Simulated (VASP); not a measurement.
Here is a VASP 6.6.1 calculation.

Contents of POSCAR:

```
AcS
1.0
    3.7175160968      0.0000000000      0.0000000000
    0.0000000000      3.7175160968      0.0000000000
    0.0000000000      0.0000000000      3.7175160968
Ac S
1 1
Direct
    0.0000000000      0.0000000000      0.0000000000
    0.5000000000      0.5000000000      0.5000000000
```

The input INCAR.step1:

```
SYSTEM = AcS
PREC = Accurate ; ENCUT = 520
ISMEAR = 0 ; SIGMA = 0.05
LREAL = .FALSE. ; LASPH = .TRUE.
NELM = 100 ; NBANDS = 16
GGA = PE ; ALGO = Normal
EDIFF = 1E-4 ; LWAVE = .TRUE.
LCHARG = .FALSE.
```

Contents of INCAR.step2:

```
SYSTEM = AcS
PREC = Accurate ; ENCUT = 520
EDIFF = 1E-7 ; ISMEAR = 0
SIGMA = 0.05 ; LREAL = .FALSE.
LASPH = .TRUE. ; NELM = 100
ALGO = Normal ; ISIF = 2
LWAVE = .FALSE. ; LCHARG = .FALSE.
METAGGA = R2SCAN ; LMIXTAU = .TRUE.
NBANDS = 16 ; ISTART = 1
```

Contents of KPOINTS:

```
regular mesh
0
G
  10 10 10
  0 0 0
```

Potentials or basis: VASP PAW PBE potentials, release 64 (Ac, S).

Launch:

```sh
$ cat potpaw_PBE.64/Ac/POTCAR potpaw_PBE.64/S/POTCAR > POTCAR
$ cp INCAR.step1 INCAR
$ mpirun -np 1 vasp_std > vasp.out
$ cp INCAR.step2 INCAR
$ mpirun -np 1 vasp_std > vasp.out
```

(1) Predict the pressure.

(2) Predict the band gap on the k mesh.

Results:

(1) -0.1 GPa.

(2) zero (an odd number of electrons rules out a gap without spin polarisation).

Caveat: the PAW data sets were made with another functional, which shifts forces and pressure a little; spin-orbit coupling is left out, which moves the levels of the heavy elements; an odd number of electrons without spin polarisation forces a metal; a magnetic or distorted state may lie lower.

The r2SCAN single point behind this (2 atoms in its input) needed 1.9 min (wall time) on one MPI rank of Intel Xeon Platinum 8488C (Sapphire Rapids). The host was shared with other jobs.
